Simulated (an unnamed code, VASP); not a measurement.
One calculation of Sc2Ta3O, two programs

File INCAR:

```
SYSTEM = Sc2Ta3O
PREC = Accurate ; ENCUT = 600
EDIFF = 1E-7 ; ISMEAR = 0
SIGMA = 0.1 ; LREAL = .False.
LASPH = .True. ; NELM = 60
ALGO = Normal ; ISIF = 3
LWAVE = .False. ; LCHARG = .False.
GGA = PE ; IBRION = 2
NSW = 90 ; EDIFFG = -0.04
```

KPOINTS

```
regular mesh
0
Gamma
  6 6 6
  0 0 0
```

The input POSCAR:

```
Sc2Ta3O
1.0
   -2.3217237500      2.3217237500      3.2435747600
    2.3217237500     -2.3217237500      3.2435747600
    2.3217237500      2.3217237500     -3.2435747600
Sc Ta O
2 3 1
Direct
    0.5000000000      0.0000000000      0.5000000000
    0.0000000000      0.5000000000      0.5000000000
    0.2422815700      0.2422815700      0.0000000000
    0.7577184300      0.7577184300      0.0000000000
    0.0000000000      0.0000000000      0.0000000000
    0.5000000000      0.5000000000      0.0000000000
```

Input for the unnamed code:

```yaml
crystal:
  lattice:
    - [-2.32172375, 2.32172375, 3.24357476]
    - [2.32172375, -2.32172375, 3.24357476]
    - [2.32172375, 2.32172375, -3.24357476]
  atoms:
    - { symbol: Sc, position: [0.5, 0.0, 0.5] }
    - { symbol: Sc, position: [0.0, 0.5, 0.5] }
    - { symbol: Ta, position: [0.24228157, 0.24228157, 0.0] }
    - { symbol: Ta, position: [0.75771843, 0.75771843, 0.0] }
    - { symbol: Ta, position: [0.0, 0.0, 0.0] }
    - { symbol: O, position: [0.5, 0.5, 0.0] }
basis:
  ecutwfc: 420
kpoints:
  mp_grid: { grid: [6, 6, 6] }
hamiltonian:
  xc: pbe
scf:
  occupations: { method: gaussian, width: 0.1 }
  lower_state_search: "off"
output:
  forces: true
  stress: true
  eigenvalues: true
relax:
  adjacent_minimum: "off"
  f_tol: 0.04
  max_steps: 70
  cell: { stress_tol: 0.4 }
```

Alike in both runs: task relaxation of cell and atoms; functional PBE; k mesh 6 × 6 × 6; occupations gaussian, width 0.1 eV; no spin polarisation.

```csv
,VASP,unnamed code
version,VASP 6.6.1,unnamed code
potentials or method,"VASP PAW PBE potentials, release 64 (Sc_sv, Ta_pv, O), cutoff 600 eV","scalar-relativistic, plane waves, PAW"
valence electrons in the cell,61,67
```

The unnamed code gave:

| Property | Result |
| --- | --- |
| gap on the k mesh at the Fermi level, each at its own relaxed structure (eV) | none |
| relaxed volume (Å³/atom) | 18.89 |
| relaxed cell length with the largest relative difference (Å) | 5.842 |

Problem. What did VASP give for the same quantities?

Solution. gap on the k mesh at the Fermi level, each at its own relaxed structure (eV): none; relaxed volume (Å³/atom): 18.88; relaxed cell length with the largest relative difference (Å): 5.813.

A gap of «none» marks a metal or a gap that the smearing closes. VASP's potentials hold 61 valence electrons a cell and the unnamed code's 67, so a difference there can come from the potentials and not from the codes.

Neither program's run includes spin-orbit coupling. Noted on VASP's run: the volume moved by over 15 %.

How long it took:

- unnamed code: 134 s of wall time on 1 thread of an Intel Xeon at 2.7 GHz, started by `dft run input.yaml --threads 1 --pin off --max-ram 2560MiB --backend cpu --events-out ev --progress --plain --runs-dir out`.

Each time is that of a single run on a host shared with other jobs, which can slow it. The unnamed code's time covers its whole relaxation, of 17 steps. The unnamed code was a development build. These times show the scale of the cost.
